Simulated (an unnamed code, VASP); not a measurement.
## Two plane-wave programs on CO2

INCAR

```
SYSTEM = CO2
PREC = Accurate
ENCUT = 1340
EDIFF = 1E-6
ISMEAR = 0
SIGMA = 0.02
LREAL = .False.
LASPH = .True.
NELM = 120
ALGO = Normal
ISIF = 2
LWAVE = .False.
LCHARG = .False.
GGA = PE
NBANDS = 25
GGA_COMPAT = .False.
```

Contents of KPOINTS:

```
regular mesh
0
Gamma
  6 6 4
  0 0 0
```

Contents of POSCAR:

```
CO2
1.0
    2.7453046003     -2.5428793154      0.0397070138
    2.7083957346      2.5021281278      0.0657294354
    0.1317434982      0.0359001033      6.7214874064
C O
2 4
Direct
    0.0169839206     -0.0092750115     -0.0021648127
    0.4856260921      0.5388853555      0.4916170436
    0.8355034904      0.1665337558      0.9136433273
    0.2021168760      0.8435333715      0.1040638084
    0.6815106738      0.2767049145      0.3724526798
    0.2782589471      0.6836176143      0.6203879536
```

Input for the unnamed code:

```yaml
crystal:
  lattice:
    - [2.7453046003, -2.5428793154, 0.0397070138]
    - [2.7083957346, 2.5021281278, 0.0657294354]
    - [0.1317434982, 0.0359001033, 6.7214874064]
  atoms:
    - { symbol: C, position: [0.0169839206, -0.0092750115, -0.0021648127] }
    - { symbol: C, position: [0.4856260921, 0.5388853555, 0.4916170436] }
    - { symbol: O, position: [0.8355034904, 0.1665337558, 0.9136433273] }
    - { symbol: O, position: [0.202116876, 0.8435333715, 0.1040638084] }
    - { symbol: O, position: [0.6815106738, 0.2767049145, 0.3724526798] }
    - { symbol: O, position: [0.2782589471, 0.6836176143, 0.6203879536] }
basis:
  ecutwfc: 420
kpoints:
  mp_grid: { grid: [6, 6, 4] }
hamiltonian:
  xc: pbe
scf:
  occupations: { method: gaussian, width: 0.02 }
output:
  forces: true
  stress: true
  eigenvalues: true
```

Change from the starting cell: all atoms moved at random, cell strained at random.

Alike in both runs: task single point; functional PBE; k mesh 6 × 6 × 4; occupations gaussian, width 0.02 eV; no spin polarisation.

|  | VASP | unnamed code |
| --- | --- | --- |
| version | VASP 6.6.1 | unnamed code |
| potentials or method | VASP PAW PBE potentials, release 64 (C_h, O_h) | scalar-relativistic, plane waves, PAW |
| plane-wave cutoff (eV) | 1340 | 420 |
| valence electrons in the cell | 32 | 32 |

|  | VASP | unnamed code | unnamed code less VASP |
| --- | --- | --- | --- |
| gap on the k mesh at the Fermi level (eV) | 3.81 | 3.80 | -0.003 |
| least direct gap on the mesh (eV) | 4.06 | 4.06 | -0.001 |
| pressure (GPa) | 2.7 | 2.7 | +0.03 |
| traceless stress, the component that is largest in VASP (GPa) | -41.35 | -41.03 | +0.316 |
| rms of the force components (eV/Å) | 5.714 | 5.652 | -0.0629 |

Atom by atom the forces differ by 0.078 eV/Å (rms over components). The functional is the same, so the differences come from potentials, cutoffs and numerics.
